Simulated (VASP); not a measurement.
## Sc3Al11: single point with r2SCAN

System: Sc3Al11, a slab with vacuum.

```
Al Sc
1.0
     4.08554    0.00000    0.00000
     0.00000    4.08554    0.00000
     0.00000    0.00000   27.25661
Al Sc
11 3
Direct
  0.00000 0.50000 0.27516
  0.50000 0.00000 0.27516
  0.50000 0.50000 0.35011
  0.00000 0.50000 0.42505
  0.50000 0.00000 0.42505
  0.50000 0.50000 0.50000
  0.00000 0.50000 0.57495
  0.50000 0.00000 0.57495
  0.50000 0.50000 0.64989
  0.00000 0.50000 0.72484
  0.50000 0.00000 0.72484
  0.00000 0.00000 0.35011
  0.00000 0.00000 0.50000
  0.00000 0.00000 0.64989
```

```
Program             : VASP 6.6.1
Task                : single point
Functional          : r2SCAN
Potentials or basis : VASP PAW PBE potentials, release 64 (Al, Sc_sv)
Cutoff              : 520 eV
k mesh              : 9 × 9 × 1
Occupations         : gaussian, width 0.1 eV
Spin                : no spin polarisation
```

| Item | Value |
| --- | --- |
| Largest force | 0.281 eV/Å |
| Band gap on the k mesh | zero (bands 33 and 34 overlap by 1.63 eV) |

Forces in eV/Å, atoms in the order of the input:
```
Al   0.000  0.000 -0.141
Al   0.000  0.000 -0.141
Al   0.000  0.000 -0.109
Al   0.000  0.000 -0.036
Al   0.000  0.000 -0.036
Al   0.000  0.000  0.000
Al   0.000  0.000  0.036
Al   0.000  0.000  0.036
Al   0.000  0.000  0.109
Al   0.000  0.000  0.141
Al   0.000  0.000  0.141
Sc   0.000  0.000  0.281
Sc   0.000  0.000  0.000
Sc   0.000  0.000 -0.281
```

Levels at points of the mesh, in eV from the Fermi level:
```csv
k point,band 28,band 29,band 30,band 31,band 32,band 33,band 34,band 35,band 36,band 37
"(0.00, 0.00, 0.00)",-1.00,-1.00,-1.00,-1.00,-0.90,0.01,1.11,1.11,1.28,1.32
```

Wall time 8.2 min on 2 MPI ranks on Intel(R) Xeon(R) 6975P-C (Granite Rapids) (shared host), peak memory 0.6 GiB a rank.

Caveat: there is no dipole correction, which matters where the two faces differ; the PAW data sets were made with another functional, which shifts forces and pressure a little.
